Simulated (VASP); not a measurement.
# Pb2F (P-3m1) in VASP: single point with PBE

Aim: the single point of Pb2F with PBE.

Everything below comes from runs of VASP 6.6.1. Logs are shortened: lines on timing, memory, paths and dates and some standing lists are left out, and cuts for length are marked.

## (1) The cell of the first run

It takes space group P-3m1 (No. 164, trigonal). Conventional cell: a = 3.462 Å, b = 3.462 Å, c = 7.048 Å, α = 90.00°, β = 90.00°, γ = 120.00°. Pb (site symmetry 3m) has 3 F at 2.80 Å and 9 Pb at 3.46 to 3.72 Å within 3.8 Å. F (site symmetry -3m) has 6 Pb at 2.80 Å and 6 F at 3.46 Å within 3.7 Å.

The cell was generated, and may not be a known phase.

## (2) Single point, PBE

The input, INCAR:

```
  PREC = Accurate
  ENCUT = 600
  EDIFF = 1E-6
  ISMEAR = 0
  SIGMA = 0.2
  LREAL = False
  LASPH = True
  NELM = 120
  ALGO = Normal
  ISIF = 2
  LWAVE = False
  LCHARG = False
  GGA = PE
  NBANDS = 24
  GGA_COMPAT = False
```

The input, KPOINTS:

```
Automatic mesh
0
Gamma
  6 6 3
```

The input, POSCAR:

```
Pb2F
1.0
    3.4622352730      0.0000000027      0.0000000000
   -1.7311176389      2.9983836989      0.0000000000
    0.0000000000      0.0000000000      7.0478177636
Pb F
2 1
Direct
    0.3333333333      0.6666666667      0.2223480825
    0.6666666667      0.3333333333      0.7776519175
    0.0000000000      0.0000000000      0.5000000000
```

Potentials or basis: VASP PAW PBE potentials, release 64 (Pb_d, F).

Launch:

```console
$ cat potpaw_PBE.64/Pb_d/POTCAR potpaw_PBE.64/F/POTCAR > POTCAR
$ mpirun -np 1 vasp_std > vasp.out
```

OUTCAR:

```text
PREC = Accurate
   ENCUT = 600
   EDIFF = 1E-6
   ISMEAR = 0
   LREAL = False
   LASPH = True
   NELM = 120
   ISIF = 2
   GGA = PE

 ion  position               nearest neighbor table
   1  0.333  0.667  0.222-   3 2.80   3 2.80   3 2.80   2 3.72   2 3.72   2 3.72
   2  0.667  0.333  0.778-   3 2.80   3 2.80   3 2.80   1 3.72   1 3.72   1 3.72
   3  0.000  0.000  0.500-   1 2.80   2 2.80   1 2.80   2 2.80   2 2.80   1 2.80

  LATTYP: Found a hexagonal cell.
 ALAT       =     3.4622352730
 C/A-ratio  =     2.0356264690

  Lattice vectors:

 A1 = (   3.4622352730,   0.0000000027,   0.0000000000)
 A2 = (  -1.7311176389,   2.9983836989,   0.0000000000)
 A3 = (   0.0000000000,   0.0000000000,   7.0478177636)

Analysis of symmetry for initial positions (statically):
=====================================================================
 Subroutine PRICEL returns:
 Original cell was already a primitive cell.

 Routine SETGRP: Setting up the symmetry group for a
 hexagonal supercell.

 Subroutine GETGRP returns: Found 12 space group operations
 (whereof 12 operations were pure point group operations)
 out of a pool of 24 trial point group operations.

The static configuration has the point symmetry D_3d.

Analysis of symmetry for dynamics (positions and initial velocities):
=====================================================================
 Subroutine PRICEL returns:
 Original cell was already a primitive cell.

 Routine SETGRP: Setting up the symmetry group for a
 hexagonal supercell.

 Subroutine GETGRP returns: Found 12 space group operations
 (whereof 12 operations were pure point group operations)
 out of a pool of 24 trial point group operations.

The dynamic configuration has the point symmetry D_3d.

 Subroutine INISYM returns: Found 12 space group operations
 (whereof 12 operations are pure point group operations),
 and found     1 'primitive' translations

----------------------------------------------------------------------------------------

                                     Primitive cell

  volume of cell :      73.1642

  direct lattice vectors                    reciprocal lattice vectors
     3.462235273  0.000000003  0.000000000     0.288830747  0.166756510  0.000000000
    -1.731117639  2.998383699  0.000000000    -0.000000000  0.333513019  0.000000000
     0.000000000  0.000000000  7.047817764     0.000000000  0.000000000  0.141887891

  length of vectors
     3.462235273  3.462235273  7.047817764     0.333513019  0.333513019  0.141887891

  position of ions in fractional coordinates (direct lattice)
     0.333333333  0.666666667  0.222348082
     0.666666667  0.333333333  0.777651918
     0.000000000  0.000000000  0.500000000

  ion indices of the primitive-cell ions
   primitive index   ion index
                 1           1
                 2           2
                 3           3

----------------------------------------------------------------------------------------

 KPOINTS: Automatic mesh

Automatic generation of k-mesh.
 Grid dimensions read from file:
 generate k-points for:    6    6    3

 Generating k-lattice:

  Cartesian coordinates                     Fractional coordinates (reciprocal lattice)
     0.048138458  0.027792752  0.000000000     0.166666667  0.000000000  0.000000000
    -0.000000000  0.055585503  0.000000000     0.000000000  0.166666667  0.000000000
     0.000000000  0.000000000  0.047295964     0.000000000  0.000000000  0.333333333

  Length of vectors
     0.055585503  0.055585503  0.047295964

  Shift w.r.t. Gamma in fractional coordinates (k-lattice)
     0.000000000  0.000000000  0.000000000

 Subroutine IBZKPT returns following result:
 ===========================================

 Found     17 irreducible k-points:

 Following reciprocal coordinates:
            Coordinates               Weight
  0.000000  0.000000  0.000000      1.000000
  0.166667 -0.000000  0.000000      6.000000
  0.333333 -0.000000  0.000000      6.000000
  0.500000 -0.000000  0.000000      3.000000
  0.166667  0.166667  0.000000      6.000000
  0.333333  0.166667  0.000000     12.000000
[... 9 lines left out ...]
 -0.166667  0.500000  0.333333     12.000000
  0.333333  0.333333  0.333333      4.000000
   k-points           NKPTS =     17   k-points in BZ     NKDIM =     17   number of bands    NBANDS=     24
   number of dos      NEDOS =    301   number of ions     NIONS =      3
   total plane-waves  NPLWV =  43904
   dimension x,y,z NGX =    28 NGY =   28 NGZ =   56
   dimension x,y,z NGXF=    56 NGYF=   56 NGZF=  112
   ions per type =               2   1
   NGX,Y,Z   is equivalent  to a cutoff of  13.44, 13.44, 13.21 a.u.
   NGXF,Y,Z  is equivalent  to a cutoff of  26.89, 26.89, 26.42 a.u.
 SYSTEM =  unknown system
   PREC   = accura    normal or accurate (medium, high low for compatibility)
   ISTART =      0    job   : 0-new  1-cont  2-samecut
   ICHARG =      2    charge: 1-file 2-atom 10-const
   ISPIN  =      1    spin polarized calculation?
   LNONCOLLINEAR =      F non collinear calculations
   LSORBIT =      F    spin-orbit coupling
   LASPH  =      T    aspherical Exc in radial PAW
   ENCUT  =  600.0 eV  44.10 Ry    6.64 a.u.   6.91  6.91 14.08*2*pi/ulx,y,z
   NELM   =    120;   NELMIN=  2; NELMDL= -5     # of ELM steps
   EDIFF  = 0.1E-05   stopping-criterion for ELM
   LREAL  =      F    real-space projection
   EDIFFG = 0.1E-04   stopping-criterion for IOM
   NSW    =      0    number of steps for IOM
   IBRION =     -1    ionic relax: 0-MD 1-quasi-New 2-CG
   NFREE  =      0    steps in history (QN), initial steepest desc. (CG)
   ISIF   =      2    stress and relaxation
   ISYM   =      2    0-nonsym 1-usesym 2-fastsym
   POTIM  = 0.5000    time-step for ionic-motion
   TEBEG  =    0.0;   TEEND  =   0.0 temperature during run
   PSTRESS=    0.0 pullay stress
   NELECT =      35.0000    total number of electrons
   NUPDOWN=      -1.0000    fix difference up-down
   EMIN   =  10.00;   EMAX   =-10.00  energy-range for DOS
   EFERMI =   0.00;   METHOD = LEGACY
   ISMEAR =     0;   SIGMA  =   0.20  broadening in eV -4-tet -1-fermi 0-gaus
   EFERMI_NEDOS =   21; number of points for ismear=-14 and -15
   IALGO  =     38    algorithm
   IMIX   =      4    mixing-type and parameters
     AMIX     =   0.40;   BMIX     =  1.00
     AMIX_MAG =   1.60;   BMIX_MAG =  1.00
  volume/ion in A,a.u.               =      24.39       164.58
  Fermi-wavevector in a.u.,A,eV,Ry     =   1.280358  2.419525 22.304251  1.639316
  Thomas-Fermi vector in A             =   2.412790
   LORBIT       =      0    0 simple, 1 ext, 2 COOP (PROOUT), +10 PAW based schemes
   GGA     = PE    functional components
   LHFCALC =     F    Hartree Fock is set to
   AEXX    =    0.0000 exact exchange contribution
   IVDW    =     0    specifies the selected vdW correction
   LEPSILON=     F    determine dielectric tensor
   LRPA    =     F    only Hartree local field effects (RPA)
 non-spin polarized calculation
 Gauss-broadening in eV      SIGMA  =   0.20
  energy-cutoff  :      600.00
  volume of cell :       73.16
 maximum number of plane-waves:      2466
   NGX = 13   NGY = 13   NGZ = 29

 number of electron      35.0000011 magnetization

 Free energy of the ion-electron system (eV)
  ---------------------------------------------------
  ext. energy  EPLUGINS =         0.00000000
  ---------------------------------------------------
  free energy    TOTEN  =       -11.73024270 eV

  energy without entropy =      -11.70777803  energy(sigma->0) =      -11.71901037

 E-fermi :   5.8265     XC(G=0):  -9.8963

 val. band max:        5.6885246727   @ k =   0.1667   0.1667   0.0000
 cond. band min:       5.8912331961   @ k =   0.3333  -0.0000   0.0000
 fundamental gap:      0.2027085234
 Fermi energy:         5.8265109952

 k-point     1 :       0.0000    0.0000    0.0000
  band No.  band energies     occupation
      1     -16.9806      2.00000
      2     -11.2285      2.00000
      3     -11.2139      2.00000
      4     -11.1502      2.00000
      5     -11.1502      2.00000
      6     -11.1422      2.00000
[... 16 lines left out ...]
     23      13.7786      0.00000
     24      15.7771      0.00000

 k-point     2 :       0.1667   -0.0000    0.0000
  band No.  band energies     occupation
      1     -16.9562      2.00000
      2     -11.2128      2.00000
      3     -11.1906      2.00000
      4     -11.1487      2.00000
      5     -11.1271      2.00000
      6     -11.0851      2.00000
[... 16 lines left out ...]
     23      14.0824      0.00000
     24      14.7642      0.00000

 k-point     3 :       0.3333   -0.0000    0.0000
  band No.  band energies     occupation
      1     -16.9073      2.00000
      2     -11.2533      2.00000
      3     -11.2217      2.00000
      4     -11.1304      2.00000
      5     -11.1059      2.00000
      6     -11.0674      2.00000
[... 16 lines left out ...]
     23      13.0900      0.00000
     24      14.5690      0.00000

 k-point     4 :       0.5000   -0.0000    0.0000
  band No.  band energies     occupation
      1     -16.8827      2.00000
      2     -11.2768      2.00000
      3     -11.2440      2.00000
      4     -11.1489      2.00000
      5     -11.1354      2.00000
      6     -11.0795      2.00000
[... 16 lines left out ...]
     23      12.6851      0.00000
     24      14.7106      0.00000

 k-point     5 :       0.1667    0.1667    0.0000
  band No.  band energies     occupation
      1     -16.9195      2.00000
      2     -11.1709      2.00000
      3     -11.1709      2.00000
      4     -11.1455      2.00000
      5     -11.1325      2.00000
      6     -11.0932      2.00000
[... 262 lines left out ...]
 k-point    15 :       0.3333    0.1667    0.3333
  band No.  band energies     occupation
      1     -16.8828      2.00000
      2     -11.2006      2.00000
      3     -11.1700      2.00000
      4     -11.1547      2.00000
      5     -11.1180      2.00000
      6     -11.0789      2.00000
[... 16 lines left out ...]
     23      13.6217      0.00000
     24      14.6529      0.00000

 k-point    16 :      -0.1667    0.5000    0.3333
  band No.  band energies     occupation
      1     -16.8828      2.00000
      2     -11.2072      2.00000
      3     -11.1742      2.00000
      4     -11.1539      2.00000
      5     -11.1001      2.00000
      6     -11.0855      2.00000
[... 16 lines left out ...]
     23      13.7777      0.00000
     24      15.0286      0.00000

 k-point    17 :       0.3333    0.3333    0.3333
  band No.  band energies     occupation
      1     -16.8706      2.00000
      2     -11.1430      2.00000
      3     -11.1337      2.00000
      4     -11.1337      2.00000
      5     -11.0446      2.00000
      6     -11.0404      2.00000
[... 16 lines left out ...]
     23      13.9920      0.00000
     24      14.6251      0.00000

------------------------ aborting loop because EDIFF is reached ----------------------------------------

  FORCE on cell =-STRESS in cart. coord.  units (eV):
  Direction    XX          YY          ZZ          XY          YZ          ZX
  --------------------------------------------------------------------------------------
  -------------------------------------------------------------------------------------
  Total       -0.3006235     -0.3006235      0.1367160      0.0000000      0.0000000     -0.0000000
  in kB       -6.5831695     -6.5831695      2.9938591      0.0000000      0.0000000     -0.0000000
  external PRESSURE =      -3.3908267 kB  Pullay stress =       0.0000000 kB

 VOLUME and BASIS-vectors are now :
 -----------------------------------------------------------------------------
  energy-cutoff  :      600.00
  volume of cell :       73.16
      direct lattice vectors                 reciprocal lattice vectors
     3.462235273  0.000000003  0.000000000     0.288830747  0.166756510  0.000000000
    -1.731117639  2.998383699  0.000000000    -0.000000000  0.333513019  0.000000000
     0.000000000  0.000000000  7.047817764     0.000000000  0.000000000  0.141887891

 POSITION                                       TOTAL-FORCE (eV/Angst)
 -----------------------------------------------------------------------------------
     -0.00000      1.99892      1.56707        -0.000000      0.000000     -0.059137
      1.73112      0.99946      5.48075         0.000000     -0.000000      0.059137
      0.00000      0.00000      3.52391        -0.000000     -0.000000      0.000000
 -----------------------------------------------------------------------------------
    total drift:                                0.000000      0.000000      0.000000

  FREE ENERGIE OF THE ION-ELECTRON SYSTEM (eV)
  ---------------------------------------------------
  free  energy   TOTEN  =       -11.7302427037 eV

  energy  without entropy=      -11.7077780294  energy(sigma->0) =      -11.71901037
```

Wall time 36 s (1 thread of Intel Xeon (Emerald Rapids), shared host); peak memory 0.21 GiB.

Results:

* Free energy: -11.7302 eV
* Pressure: -0.3 GPa
* Largest force: 0.059 eV/Å
* Band gap on the k mesh: zero (an odd number of electrons rules out a gap without spin polarisation)

Forces in eV/Å, atoms in the order of the input:
```
Pb   0.000  0.000 -0.059
Pb   0.000  0.000  0.059
F    0.000  0.000  0.000
```

Caveat: spin-orbit coupling is left out, which moves the levels of the heavy elements.

The gap in the log of VASP goes by the Fermi energy; the results here count the filled bands.